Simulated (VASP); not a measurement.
# PbS (Pm-3m) in VASP: settings compared, part 2 of 2

VASP 6.6.1. The steps go on from the part before.

## (6) Single point, RPBE+D4

This run uses another cell than the first one, of 23.37 Å³/atom, 1.049 times its volume.

INCAR

```
SYSTEM = PbS
  ALGO = Normal
  EDIFF = 1E-7
  ENCUT = 520
  GGA = RP
  ISIF = 2
  ISMEAR = -1
  IVDW = 13
  LASPH = .TRUE.
  LCHARG = .FALSE.
  LREAL = .FALSE.
  LWAVE = .FALSE.
  NBANDS = 17
  NELM = 100
  PREC = Accurate
  SIGMA = 0.05
```

KPOINTS

```
k-points
0
G
  7 7 7
  0 0 0
```

POSCAR

```
PbS
1.0
    3.6023506272      0.0000000000      0.0000000000
    0.0000000000      3.6023506272      0.0000000000
    0.0000000000      0.0000000000      3.6023506272
Pb S
1 1
Direct
    0.0000000000      0.0000000000      0.0000000000
    0.5000000000      0.5000000000      0.5000000000
```

Potentials or basis: VASP PAW PBE potentials, release 64 (Pb_d, S).

Run with:

```
$ cat potpaw_PBE.64/Pb_d/POTCAR potpaw_PBE.64/S/POTCAR > POTCAR
$ mpirun -np 1 vasp_std > vasp.out
```

OUTCAR:

```text
SYSTEM = PbS
   EDIFF = 1E-7
   ENCUT = 520
   GGA = RP
   ISIF = 2
   ISMEAR = -1
   IVDW = 13
   LASPH = .TRUE.
   LREAL = .FALSE.
   NELM = 100
   PREC = Accurate

 ion  position               nearest neighbor table
   1  0.000  0.000  0.000-   2 3.12   2 3.12   2 3.12   2 3.12   2 3.12   2 3.12   2 3.12   2 3.12

   2  0.500  0.500  0.500-   1 3.12   1 3.12   1 3.12   1 3.12   1 3.12   1 3.12   1 3.12   1 3.12

  LATTYP: Found a simple cubic cell.
 ALAT       =     3.6023506272

  Lattice vectors:

 A1 = (   3.6023506272,   0.0000000000,   0.0000000000)
 A2 = (   0.0000000000,   3.6023506272,   0.0000000000)
 A3 = (   0.0000000000,   0.0000000000,   3.6023506272)

Analysis of symmetry for initial positions (statically):
=====================================================================
 Subroutine PRICEL returns:
 Original cell was already a primitive cell.

 Routine SETGRP: Setting up the symmetry group for a
 simple cubic supercell.

 Subroutine GETGRP returns: Found 48 space group operations
 (whereof 48 operations were pure point group operations)
 out of a pool of 48 trial point group operations.

The static configuration has the point symmetry O_h .

Analysis of symmetry for dynamics (positions and initial velocities):
=====================================================================
 Subroutine PRICEL returns:
 Original cell was already a primitive cell.

 Routine SETGRP: Setting up the symmetry group for a
 simple cubic supercell.

 Subroutine GETGRP returns: Found 48 space group operations
 (whereof 48 operations were pure point group operations)
 out of a pool of 48 trial point group operations.

The dynamic configuration has the point symmetry O_h .

 Subroutine INISYM returns: Found 48 space group operations
 (whereof 48 operations are pure point group operations),
 and found     1 'primitive' translations

----------------------------------------------------------------------------------------

[... 106 lines left out ...]
     AMIX     =   0.40;   BMIX     =  1.00
     AMIX_MAG =   1.60;   BMIX_MAG =  1.00
  volume/ion in A,a.u.               =      23.37       157.73
  Fermi-wavevector in a.u.,A,eV,Ry     =   1.233575  2.331118 20.704080  1.521707
  Thomas-Fermi vector in A             =   2.368300
   LORBIT       =      0    0 simple, 1 ext, 2 COOP (PROOUT), +10 PAW based schemes
   GGA     = RP    functional components
   LHFCALC =     F    Hartree Fock is set to
   AEXX    =    0.0000 exact exchange contribution
   IVDW    =    13    specifies the selected vdW correction
   LEPSILON=     F    determine dielectric tensor
   LRPA    =     F    only Hartree local field effects (RPA)
 non-spin polarized calculation
  energy-cutoff  :      520.00
  volume of cell :       46.75
 maximum number of plane-waves:      1274
 NGX is ok and might be reduce to    28
   NGX = 13   NGY = 13   NGZ = 13

 number of electron      19.9999998 magnetization

 Free energy of the ion-electron system (eV)
  ---------------------------------------------------
  ext. energy  EPLUGINS =         0.00000000
  ---------------------------------------------------
  free energy    TOTEN  =        -7.49730714 eV

  energy without entropy =       -7.48835394  energy(sigma->0) =       -7.49283054

 E-fermi :   6.6583     XC(G=0): -10.2557

 val. band max:        6.6031073822   @ k =   0.2857   0.1429   0.1429
 cond. band min:       6.6593435331   @ k =   0.4286   0.4286   0.4286
 fundamental gap:      0.0562361509
 Fermi energy:         6.6582773770

 k-point     1 :       0.0000    0.0000    0.0000
  band No.  band energies     occupation
      1     -10.2621      2.00000
      2     -10.2621      2.00000
      3     -10.0238      2.00000
      4     -10.0238      2.00000
      5     -10.0238      2.00000
      6      -6.7137      2.00000
[... 377 lines left out ...]
      4      -9.9805      2.00000
      5      -9.9805      2.00000
      6      -4.2803      2.00000
[... 9 lines left out ...]
     16      19.9819      0.00000
     17      23.4109      0.00000

------------------------ aborting loop because EDIFF is reached ----------------------------------------

  DFT-D4 for vdW energy calculation

  Edisp (eV):   -1.63419

  FORCE on cell =-STRESS in cart. coord.  units (eV):
  Direction    XX          YY          ZZ          XY          YZ          ZX
  --------------------------------------------------------------------------------------
  -------------------------------------------------------------------------------------
  Total      -0.03007    -0.03007    -0.03007    -0.00000     0.00000     0.00000
  in kB      -1.03070    -1.03070    -1.03070    -0.00000     0.00000     0.00000
  external pressure =       -1.03 kB  Pullay stress =        0.00 kB

 VOLUME and BASIS-vectors are now :
 -----------------------------------------------------------------------------
  energy-cutoff  :      520.00
  volume of cell :       46.75
      direct lattice vectors                 reciprocal lattice vectors
     3.602350627  0.000000000  0.000000000     0.277596521  0.000000000  0.000000000
     0.000000000  3.602350627  0.000000000     0.000000000  0.277596521  0.000000000
     0.000000000  0.000000000  3.602350627     0.000000000  0.000000000  0.277596521

 POSITION                                       TOTAL-FORCE (eV/Angst)
 -----------------------------------------------------------------------------------
      0.00000      0.00000      0.00000         0.000000      0.000000      0.000000
      1.80118      1.80118      1.80118         0.000000      0.000000      0.000000
 -----------------------------------------------------------------------------------
    total drift:                               -0.000000      0.000000      0.000000

  FREE ENERGIE OF THE ION-ELECTRON SYSTEM (eV)
  ---------------------------------------------------
  free  energy   TOTEN  =        -9.1314922107 eV

  energy  without entropy=       -9.1225390113  energy(sigma->0) =       -9.12701561
```

Run time: 22 s. Hardware: 1 thread of Intel Xeon Platinum 8259CL at 2.50GHz (Skylake/Cascade Lake), shared host; peak memory 0.16 GiB.

Results:

```yaml
Free_energy: -9.1315 eV
Pressure: -0.1 GPa
Dispersion_energy_per_atom: -0.817 eV
```

Caveat: the PAW data sets were made with another functional, which shifts forces and pressure a little; spin-orbit coupling is left out, which moves the levels of the heavy elements; pairwise dispersion overbinds metals, which lowers pressure and volume.

## (7) The runs side by side

```csv
level,cell,gap on the mesh (eV),pressure (GPa)
PBEsol+D4,"a = 3.545 Å, 2 atoms",none,0.0
revPBE+D3(BJ),"a = 3.583 Å, 2 atoms",none,-0.1
PBE+D3(BJ),"a = 3.597 Å, 2 atoms",none,-0.1
PBE+D4,"a = 3.602 Å, 2 atoms",-,-0.1
RPBE+D4,"a = 3.602 Å, 2 atoms",-,-0.1
```

Alike in all rows: task single point; potentials or basis VASP PAW PBE potentials, release 64 (Pb_d, S); no spin polarisation; k mesh 7 × 7 × 7; cutoff (eV) 520; smearing fermi-dirac 0.05 eV.

Caveats: spin-orbit coupling is left out, which moves the levels of the heavy elements; pairwise dispersion overbinds metals, which lowers pressure and volume; the PAW data sets were made with another functional, which shifts forces and pressure a little (some runs).

Total energies depend on the potentials used, so only differences within one code and one set of settings carry meaning.
